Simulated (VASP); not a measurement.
Cd:

```
Cd
1.0
     2.92492    0.00000    0.00000
    -1.46246    2.53306    0.00000
     0.00000    0.00000    4.73837
Cd
2
Direct
  0.33333 0.66667 0.25000
  0.66667 0.33333 0.75000
```

| Item | Value |
| --- | --- |
| Program | VASP 6.6.1 |
| Task | relaxation of cell and atoms |
| Functional | PBE |
| Potentials or basis | VASP PAW PBE potentials, release 64 (Cd) |
| Cutoff | 600 eV |
| k mesh | 14 × 14 × 8 |
| Occupations | fermi-dirac, width 0.05 eV |
| Spin | no spin polarisation |

At the start: pressure 23.5 GPa; volume 17.55 Å³/atom.

Problem. How do energy, volume and symmetry change on relaxing?

Solution. Over 12 steps the energy falls by 288.5 meV/atom and the volume is 22.73 Å³/atom (+29.5 %); space group P6_3/mmc (No. 194, to 0.1 Å) before and after.

The path:
```
step  energy change (eV)  largest force (eV/Å)  pressure (GPa)  volume (Å³)
   1              0.0000                0.0000           23.45        35.11
   2             -0.5157                0.0000           -3.00        49.84
   3             -0.5614                0.0000            0.33        45.00
   4             -0.5618                0.0000           -0.10        45.46
   5             -0.5617                0.0000            0.10        45.24
   6             -0.5638                0.0000            0.11        45.23
   7             -0.5695                0.0000            0.12        45.20
   8             -0.5761                0.0000            0.30        45.08
   9             -0.5764                0.0000            0.47        45.02
  10             -0.5766                0.0000            0.40        45.04
  11             -0.5759                0.0000           -0.58        46.12
  12             -0.5771                0.0000            0.00        45.46
```

Final structure:
```
Cd
1.0
     3.07944    0.00000    0.00000
    -1.53972    2.66687    0.00000
     0.00000    0.00000    5.53596
Cd
2
Direct
  0.33333 0.66667 0.25000
  0.66667 0.33333 0.75000
```

Caveat: the volume moved by over 15 % at a fixed basis, so the end points are rough.

Time and hardware: the PBE cell relaxation behind this (2 atoms in its input) needed 3 min of wall time on one MPI rank of Intel Xeon 6975P-C (Granite Rapids). Command: `mpirun -np 1 vasp_std > vasp.out`. The host was shared with other jobs.
